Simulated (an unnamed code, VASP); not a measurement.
## One calculation of Cu2O, two programs

```xyz
6
Lattice="4.2224 0.0000 0.0000 0.0000 4.2224 0.0000 0.0000 0.0000 4.0535" Properties=species:S:1:pos:R:3 pbc="T T T"
Cu    1.0556    1.0556    1.0134
Cu    1.0556    3.1668    3.0401
Cu    3.1668    3.1668    1.0134
Cu    3.1668    1.0556    3.0401
O     0.0000    0.0000    0.0000
O     2.1112    2.1112    2.0267
```

Change from the starting cell: strain +0.000 along x and y, -0.040 along z, atoms carried along.

Alike in both runs: task single point; functional PBEsol; k mesh 8 × 8 × 8; occupations gaussian, width 0.05 eV; no spin polarisation.

```csv
,VASP,unnamed code
version,VASP 6.6.1,unnamed code
potentials or method,"VASP PAW PBE potentials, release 64 (Cu, O), cutoff 520 eV","scalar-relativistic, plane waves, PAW"
valence electrons in the cell,56,88
```

|  | VASP | unnamed code | unnamed code less VASP |
| --- | --- | --- | --- |
| gap on the k mesh at the Fermi level (eV) | 0.60 | 0.59 | -0.006 |
| least direct gap on the mesh (eV) | 0.60 | 0.59 | -0.006 |
| pressure (GPa) | 6.8 | 5.8 | -0.99 |
| traceless stress, the component that is largest in VASP (GPa) | 0.25 | 0.31 | +0.065 |

VASP's potentials were made for PBE, not for PBEsol. The functional is the same, so the differences come from potentials, cutoffs and numerics. VASP's potentials hold 56 valence electrons a cell and the unnamed code's 88, so a difference there can come from the potentials and not from the codes.

How long it took:

- unnamed code: 8.6 s of wall time on 2 threads of an Arm Neoverse V1, started by `dft run input.yaml --threads 2 --pin off --max-ram 5120MiB --backend cpu --events-out ev --progress --plain --runs-dir out`.

Each time is that of a single run on a host shared with other jobs, which can slow it. A run may also have computed things that aren't shown. The unnamed code was a development build.
